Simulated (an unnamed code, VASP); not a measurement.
**One calculation of Rh, two programs**

File INCAR:

```
ALGO = Normal
EDIFF = 1E-6
ENCUT = 620
GGA = CA
GGA_COMPAT = F
ISIF = 2
ISMEAR = 0
LASPH = T
LCHARG = F
LREAL = F
LWAVE = F
NBANDS = 42
NELM = 120
PREC = Accurate
SIGMA = 0.15
```

File KPOINTS:

```
k-points
0
Gamma
  18 18 6
```

The input POSCAR:

```
Rh
1.0
    3.0469446963      0.0000000000      0.0000000000
   -1.5234723482      2.1324558973      0.0000000000
    0.0000000000      0.0000000000      8.0315990299
Rh
4
Direct
    0.0000000000      0.0000000000      0.0000000000
    0.3333333333      0.6666666667      0.2500000000
    0.0000000000      0.0000000000      0.5000000000
    0.6666666667      0.3333333333      0.7500000000
```

Input for the unnamed code:

```yaml
crystal:
  lattice:
    - [3.0469446963, 0.0, 0.0]
    - [-1.5234723482, 2.1324558973, 0.0]
    - [0.0, 0.0, 8.0315990299]
  atoms:
    - { symbol: Rh, position: [0.0, 0.0, 0.0] }
    - { symbol: Rh, position: [0.3333333333, 0.6666666667, 0.25] }
    - { symbol: Rh, position: [0.0, 0.0, 0.5] }
    - { symbol: Rh, position: [0.6666666667, 0.3333333333, 0.75] }
basis:
  ecutwfc: 420
kpoints:
  mp_grid: { grid: [18, 18, 6] }
hamiltonian:
  xc: lda
  pseudopotentials: { kind: paw, paw: { folder: soft_1 } }
scf:
  occupations: { method: gaussian, width: 0.15 }
output:
  forces: true
  stress: true
  eigenvalues: true
```

Change from the starting cell: strain +e along x and -e along y +0.1100, strain +e along z and -e/2 along x and y -0.0733.

Alike in both runs: task single point; functional LDA; k mesh 18 × 18 × 6; occupations gaussian, width 0.15 eV; no spin polarisation.

|  | VASP | unnamed code |
| --- | --- | --- |
| version | VASP 6.6.1 | unnamed code |
| potentials or method | VASP PAW LDA potentials, release 64 (Rh_sv_GW) | scalar-relativistic, plane waves, PAW |
| plane-wave cutoff (eV) | 620 | 420 |
| valence electrons in the cell | 68 | 68 |

```tsv
	VASP	unnamed code	unnamed code less VASP
gap on the k mesh at the Fermi level (eV)	none	none	-
pressure (GPa)	15.9	15.5	-0.43
traceless stress, the component that is largest in VASP (GPa)	-19.27	-19.05	+0.221
rms of the force components (eV/Å)	0.524	0.520	-0.0038
```

The unnamed code warns that its potentials were made for another functional, while VASP's fit it. LDA's correlation is that of Perdew and Zunger in VASP and of Perdew and Wang (1992) in the unnamed code. Atom by atom the forces differ by 0.004 eV/Å (rms over components). A gap of «none» marks a metal or a gap that the smearing closes.

Cost of the runs:

|  | unnamed code | VASP |
| --- | --- | --- |
| wall time | 34 s | not given |
| run on | 2 threads | 1 core |
| processor | Arm Neoverse N1 | Intel Xeon 6975P-C (Granite Rapids) |
| launch command | `dft run input.yaml --threads 2 --pin off --max-ram 4096MiB --backend cpu --events-out ev --progress --plain --runs-dir out` | `mpirun -np 1 vasp_std > vasp.out` |

Each time is that of a single run on a host shared with other jobs, which can slow it. A time includes anything else that the run computed. The unnamed code was a development build. These times show the scale of the cost.
